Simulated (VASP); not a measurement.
# Sc (Im-3m) in VASP: further runs, part 2 of 2

VASP 6.6.1. The steps go on from the part before.

### 3 Single point, PBE, collinear spin (24.85 Å³/atom)

This run uses another cell than the first one, of 24.85 Å³/atom.

Contents of INCAR:

```
SYSTEM = Sc
ALGO = Normal ; EDIFF = 1E-6
ENCUT = 520 ; GGA = PE
ISIF = 2 ; ISMEAR = -1
ISPIN = 2 ; LASPH = .TRUE.
LCHARG = .TRUE. ; LELF = .TRUE.
LMAXMIX = 4 ; LORBIT = 11
LREAL = .FALSE. ; LVHAR = .TRUE.
LWAVE = .FALSE. ; MAGMOM = 1
NBANDS = 16 ; NELM = 150
PREC = Accurate ; SIGMA = 0.05
```

Contents of KPOINTS:

```
k-points
0
G
  14 14 14
  0 0 0
```

Contents of POSCAR:

```
Sc
1.0
   -1.8383402940      1.8383402940      1.8383402940
    1.8383402940     -1.8383402940      1.8383402940
    1.8383402940      1.8383402940     -1.8383402940
Sc
1
Direct
    0.0000000000      0.0000000000      0.0000000000
```

Potentials or basis: VASP PAW PBE potentials, release 64 (Sc_sv).

Started as:

```sh
cat potpaw_PBE.64/Sc_sv/POTCAR > POTCAR
mpirun -np 1 vasp_std > vasp.out
```

OUTCAR:

```text
SYSTEM = Sc
   EDIFF = 1E-6
   ENCUT = 520
   GGA = PE
   ISIF = 2
   ISMEAR = -1
   ISPIN = 2
   LASPH = .TRUE.
   LORBIT = 11
   LREAL = .FALSE.
   NELM = 150
   PREC = Accurate

 ion  position               nearest neighbor table
   1  0.000  0.000  0.000-

  LATTYP: Found a body centered cubic cell.
 ALAT       =     3.6766805880

  Lattice vectors:

 A1 = (  -1.8383402940,   1.8383402940,   1.8383402940)
 A2 = (   1.8383402940,  -1.8383402940,   1.8383402940)
 A3 = (   1.8383402940,   1.8383402940,  -1.8383402940)

Analysis of symmetry for initial positions (statically):
=====================================================================
 Subroutine PRICEL returns:
 Original cell was already a primitive cell.

 Routine SETGRP: Setting up the symmetry group for a
 body centered cubic supercell.

 Subroutine GETGRP returns: Found 48 space group operations
 (whereof 48 operations were pure point group operations)
 out of a pool of 48 trial point group operations.

The static configuration has the point symmetry O_h .

Analysis of symmetry for dynamics (positions and initial velocities):
=====================================================================
 Subroutine PRICEL returns:
 Original cell was already a primitive cell.

 Routine SETGRP: Setting up the symmetry group for a
 body centered cubic supercell.

 Subroutine GETGRP returns: Found 48 space group operations
 (whereof 48 operations were pure point group operations)
 out of a pool of 48 trial point group operations.

The dynamic configuration has the point symmetry O_h .

Analysis of structural, dynamic, and magnetic symmetry:
=====================================================================
 Subroutine PRICEL returns:
 Original cell was already a primitive cell.

 Routine SETGRP: Setting up the symmetry group for a
 body centered cubic supercell.

 Subroutine GETGRP returns: Found 48 space group operations
 (whereof 48 operations were pure point group operations)
 out of a pool of 48 trial point group operations.

The overall configuration has the point symmetry O_h .

 Subroutine INISYM returns: Found 48 space group operations
 (whereof 48 operations are pure point group operations),
 and found     1 'primitive' translations

----------------------------------------------------------------------------------------

                                     Primitive cell

  volume of cell :      24.8506

  direct lattice vectors                    reciprocal lattice vectors
    -1.838340294  1.838340294  1.838340294     0.000000000  0.271984464  0.271984464
     1.838340294 -1.838340294  1.838340294     0.271984464  0.000000000  0.271984464
     1.838340294  1.838340294 -1.838340294     0.271984464  0.271984464  0.000000000

  length of vectors
     3.184098791  3.184098791  3.184098791     0.384644118  0.384644118  0.384644118
[... 41 lines left out ...]
  0.357143  0.000000  0.000000     12.000000
[... 16 lines left out ...]
  0.285714  0.285714  0.000000     24.000000
  0.357143  0.285714 -0.000000     24.000000
 [... further k-points ...]
   k-points           NKPTS =    104   k-points in BZ     NKDIM =    104   number of bands    NBANDS=     16
   number of dos      NEDOS =    301   number of ions     NIONS =      1
   total plane-waves  NPLWV =  13824
   dimension x,y,z NGX =    24 NGY =   24 NGZ =   24
   dimension x,y,z NGXF=    48 NGYF=   48 NGZF=   48
   ions per type =               1
   NGX,Y,Z   is equivalent  to a cutoff of  12.53, 12.53, 12.53 a.u.
   NGXF,Y,Z  is equivalent  to a cutoff of  25.06, 25.06, 25.06 a.u.
 SYSTEM =  Sc
   PREC   = accura    normal or accurate (medium, high low for compatibility)
   ISTART =      0    job   : 0-new  1-cont  2-samecut
   ICHARG =      2    charge: 1-file 2-atom 10-const
   ISPIN  =      2    spin polarized calculation?
   LNONCOLLINEAR =      F non collinear calculations
   LSORBIT =      F    spin-orbit coupling
   LASPH  =      T    aspherical Exc in radial PAW
   ENCUT  =  520.0 eV  38.22 Ry    6.18 a.u.   5.92  5.92  5.92*2*pi/ulx,y,z
   NELM   =    150;   NELMIN=  2; NELMDL= -5     # of ELM steps
   EDIFF  = 0.1E-05   stopping-criterion for ELM
   LREAL  =      F    real-space projection
   EDIFFG = 0.1E-04   stopping-criterion for IOM
   NSW    =      0    number of steps for IOM
   IBRION =     -1    ionic relax: 0-MD 1-quasi-New 2-CG
   NFREE  =      0    steps in history (QN), initial steepest desc. (CG)
   ISIF   =      2    stress and relaxation
   ISYM   =      2    0-nonsym 1-usesym 2-fastsym
   POTIM  = 0.5000    time-step for ionic-motion
   TEBEG  =    0.0;   TEEND  =   0.0 temperature during run
   PSTRESS=    0.0 pullay stress
   NELECT =      11.0000    total number of electrons
   NUPDOWN=      -1.0000    fix difference up-down
   EMIN   =  10.00;   EMAX   =-10.00  energy-range for DOS
   EFERMI =   0.00;   METHOD = LEGACY
   ISMEAR =    -1;   SIGMA  =   0.05  broadening in eV -4-tet -1-fermi 0-gaus
   EFERMI_NEDOS =   21; number of points for ismear=-14 and -15
   IALGO  =     38    algorithm
   IMIX   =      4    mixing-type and parameters
     AMIX     =   0.40;   BMIX     =  1.00
     AMIX_MAG =   1.60;   BMIX_MAG =  1.00
  volume/ion in A,a.u.               =      24.85       167.70
  Fermi-wavevector in a.u.,A,eV,Ry     =   1.247651  2.357719 21.179282  1.556633
  Thomas-Fermi vector in A             =   2.381774
   LORBIT       =     11    0 simple, 1 ext, 2 COOP (PROOUT), +10 PAW based schemes
   GGA     = PE    functional components
   LHFCALC =     F    Hartree Fock is set to
   AEXX    =    0.0000 exact exchange contribution
   IVDW    =     0    specifies the selected vdW correction
   LEPSILON=     F    determine dielectric tensor
   LRPA    =     F    only Hartree local field effects (RPA)
 spin polarized calculation
  energy-cutoff  :      520.00
  volume of cell :       24.85
 maximum number of plane-waves:       682
   NGX = 11   NGY = 11   NGZ = 11

 number of electron      11.0000001 magnetization       0.0130007

 number of electron      11.0000001 magnetization      -0.0004466

 Free energy of the ion-electron system (eV)
  ---------------------------------------------------
  ext. energy  EPLUGINS =         0.00000000
  ---------------------------------------------------
  free energy    TOTEN  =        -6.15546917 eV

  energy without entropy =       -6.13431805  energy(sigma->0) =       -6.14489361

 E-fermi :   3.7429     XC(G=0):  -9.8500

 val. band max:        3.7392749711   @ k =   0.2857   0.1429   0.1429
 cond. band min:       3.7441427845   @ k =  -0.4286   0.4286   0.1429
 fundamental gap:      0.0048678134
 Fermi energy:         3.7429423350

 spin component 1

 k-point     1 :       0.0000    0.0000    0.0000
  band No.  band energies     occupation
      1     -45.8707      1.00000
      2     -24.2830      1.00000
      3     -24.2830      1.00000
      4     -24.2830      1.00000
      5      -1.4766      1.00000
      6       5.1829      0.00000
[... 435 lines left out ...]
      5       3.1477      0.99999
      6       3.5513      0.97881
[... 8 lines left out ...]
     15      21.1834      0.00000
     16      26.5117      0.00000

 [... further k-points ...]

 spin component 2

 k-point     1 :       0.0000    0.0000    0.0000
  band No.  band energies     occupation
      1     -45.8709      1.00000
      2     -24.2832      1.00000
      3     -24.2832      1.00000
      4     -24.2832      1.00000
      5      -1.4770      1.00000
      6       5.1826      0.00000
[... 435 lines left out ...]
      5       3.1473      0.99999
      6       3.5510      0.97895
[... 8 lines left out ...]
     15      21.1830      0.00000
     16      26.5113      0.00000

 [... further k-points ...]

------------------------ aborting loop because EDIFF is reached ----------------------------------------

  FORCE on cell =-STRESS in cart. coord.  units (eV):
  Direction    XX          YY          ZZ          XY          YZ          ZX
  --------------------------------------------------------------------------------------
  -------------------------------------------------------------------------------------
  Total        0.0124856      0.0124856      0.0124856      0.0000000     -0.0000000      0.0000000
  in kB        0.8049747      0.8049747      0.8049747      0.0000000     -0.0000000      0.0000000
  external PRESSURE =       0.8049747 kB  Pullay stress =       0.0000000 kB

 VOLUME and BASIS-vectors are now :
 -----------------------------------------------------------------------------
  energy-cutoff  :      520.00
  volume of cell :       24.85
      direct lattice vectors                 reciprocal lattice vectors
    -1.838340294  1.838340294  1.838340294     0.000000000  0.271984464  0.271984464
     1.838340294 -1.838340294  1.838340294     0.271984464  0.000000000  0.271984464
     1.838340294  1.838340294 -1.838340294     0.271984464  0.271984464  0.000000000

 POSITION                                       TOTAL-FORCE (eV/Angst)
 -----------------------------------------------------------------------------------
      0.00000      0.00000      0.00000        -0.000000     -0.000000      0.000000
 -----------------------------------------------------------------------------------
    total drift:                                0.000000      0.000000      0.000000

  FREE ENERGIE OF THE ION-ELECTRON SYSTEM (eV)
  ---------------------------------------------------
  free  energy   TOTEN  =        -6.1554691699 eV

  energy  without entropy=       -6.1343180491  energy(sigma->0) =       -6.14489361

 total charge

# of ion       s       p       d       tot
------------------------------------------
    1        2.268   6.108   0.981   9.357

 magnetization (x)

# of ion       s       p       d       tot
------------------------------------------
    1       -0.000  -0.000  -0.000  -0.000
```

It took 2.4 min on 1 thread of Intel Xeon 8259CL, shared host; peak memory 0.19 GiB.

What came out:

```yaml
Free_energy: -6.1555 eV
Pressure: 0.1 GPa
Net_moment: 0.00 μB per cell
Valence_electrons_inside_the_program's_atomic_spheres: Sc 9.36
```

Levels at points of the mesh, in eV from the Fermi level:
Spin up:
```
           k point  band 1  band 2  band 3  band 4  band 5  band 6  band 7  band 8  band 9  band 10
(0.00, 0.00, 0.00)  -49.61  -28.03  -28.03  -28.03   -5.22    1.44    1.44    1.44    2.83     2.83
(0.50, 0.00, 0.00)  -49.55  -28.41  -28.15  -28.03   -1.77    0.28    0.43    2.80    3.13     4.11
(0.50, 0.50, 0.50)  -49.51  -28.29  -28.29  -28.29   -1.21   -1.21    3.82    3.82    3.82     6.13
```
Spin down:
```
           k point  band 3  band 4  band 5  band 6  band 7  band 8
(0.00, 0.00, 0.00)  -28.03  -28.03   -5.22    1.44    1.44    1.44
(0.50, 0.00, 0.00)  -28.15  -28.03   -1.77    0.28    0.43    2.80
(0.50, 0.50, 0.50)  -28.29  -28.29   -1.21   -1.21    3.82    3.82
```
